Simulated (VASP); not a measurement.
Input of a VASP 6.6.1 run:

INCAR

```
SYSTEM = TaN
ALGO     = Normal         ! electronic algorithm
EDIFF    = 1E-6           ! SCF threshold, eV
ENCUT    = 700            ! plane-wave cutoff, eV
GGA      = PE             ! functional
GGA_COMPAT= .False.      
ISIF     = 2              ! what is computed and relaxed
ISMEAR   = 0              ! smearing method
IVDW     = 12             ! dispersion correction
LASPH    = .True.         ! aspherical terms in the spheres
LCHARG   = .False.        ! write CHGCAR
LREAL    = .False.        ! projectors in reciprocal space
LWAVE    = .False.        ! write WAVECAR
NBANDS   = 16             ! bands
NELM     = 120            ! most SCF steps
PREC     = Accurate       ! precision mode
SIGMA    = 0.1            ! smearing width, eV
```

File KPOINTS:

```
k-points
0
Gamma
  16 16 16
  0 0 0
```

The input POSCAR:

```
TaN
1.0
    0.0000000000      2.1921251125      2.1921251125
    2.1921251125      0.0000000000      2.1921251125
    2.1921251125      2.1921251125      0.0000000000
Ta N
1 1
Direct
    0.0000000000      0.0000000000      0.0000000000
    0.5000000000      0.5000000000      0.5000000000
```

Potentials or basis: VASP PAW PBE potentials, release 64 (Ta_sv_GW, N).

Run with:

```sh
$ cat potpaw_PBE.64/Ta_sv_GW/POTCAR potpaw_PBE.64/N/POTCAR > POTCAR
$ mpirun -np 1 vasp_std > vasp.out
```

Q: Estimate the dispersion energy per atom.

A: -0.477 eV.

Q: Estimate the band gap on the k mesh.

A: Zero (bands 9 and 10 overlap by 4.06 eV).

Caveat: spin-orbit coupling is left out, which moves the levels of the heavy elements.

Cost: the PBE+D3(BJ) single point behind this (2 atoms in its input) needed 72 s of wall time on one MPI rank of Intel Xeon Platinum 8375C (Ice Lake). The host was shared with other jobs, which can slow a run.
